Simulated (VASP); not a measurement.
A run of VASP 6.6.1 is set up as follows.

INCAR

```
  PREC = Accurate
  ENCUT = 600
  EDIFF = 1E-6
  ISMEAR = 0
  SIGMA = 0.2
  LREAL = F
  LASPH = T
  NELM = 60
  ALGO = Normal
  ISIF = 3
  LWAVE = F
  LCHARG = F
  GGA = PE
  IBRION = 2
  NSW = 36
  EDIFFG = -0.08
```

The input KPOINTS:

```
regular mesh
0
Gamma
  6 6 5
```

Contents of POSCAR:

```
GaMo
1.0
    3.0285576800      0.0000000000      0.0000000000
    0.0000000000      3.0285576800      0.0000000000
    0.0000000000      0.0000000000      4.2827847100
Ga Mo
1 1
Direct
    0.5000000000      0.5000000000      0.5000000000
    0.0000000000      0.0000000000      0.0000000000
```

Potentials or basis: VASP PAW PBE potentials, release 64 (Ga_d, Mo_sv).

Run with:

```bash
$ cat potpaw_PBE.64/Ga_d/POTCAR potpaw_PBE.64/Mo_sv/POTCAR > POTCAR
$ mpirun -np 1 vasp_std > vasp.out
```

Question: What does it give for the relaxed cell?

Answer: a = 2.724 Å, b = 2.724 Å, c = 4.158 Å, α = 90.00°, β = 90.00°, γ = 90.00°.

Question: Estimate the relaxed volume.

Answer: 15.42 Å³/atom.

Question: Estimate the space group after relaxing (to 0.1 Å).

Answer: P4/mmm (No. 123).

Question: Estimate the band gap on the k mesh.

Answer: Zero (an odd number of electrons rules out a gap without spin polarisation).

Final structure:
```cif
data_structure
_symmetry_space_group_name_H-M 'P 1'
_symmetry_Int_Tables_number 1
_cell_length_a 2.7237
_cell_length_b 2.7237
_cell_length_c 4.1579
_cell_angle_alpha 90.000
_cell_angle_beta 90.000
_cell_angle_gamma 90.000
_cell_volume 30.85
loop_
_atom_site_label
_atom_site_type_symbol
_atom_site_fract_x
_atom_site_fract_y
_atom_site_fract_z
_atom_site_occupancy
Ga1 Ga 0.50000 0.50000 0.50000 1
Mo1 Mo 0.00000 0.00000 0.00000 1
```

Caveat: the volume moved by over 15 % at a fixed basis, so the end points are rough.

Run time: the PBE cell relaxation behind this (2 atoms in its input) needed 1.8 min of wall time on one MPI rank of Intel Xeon 8481C. The host was shared with other jobs, which can slow a run.
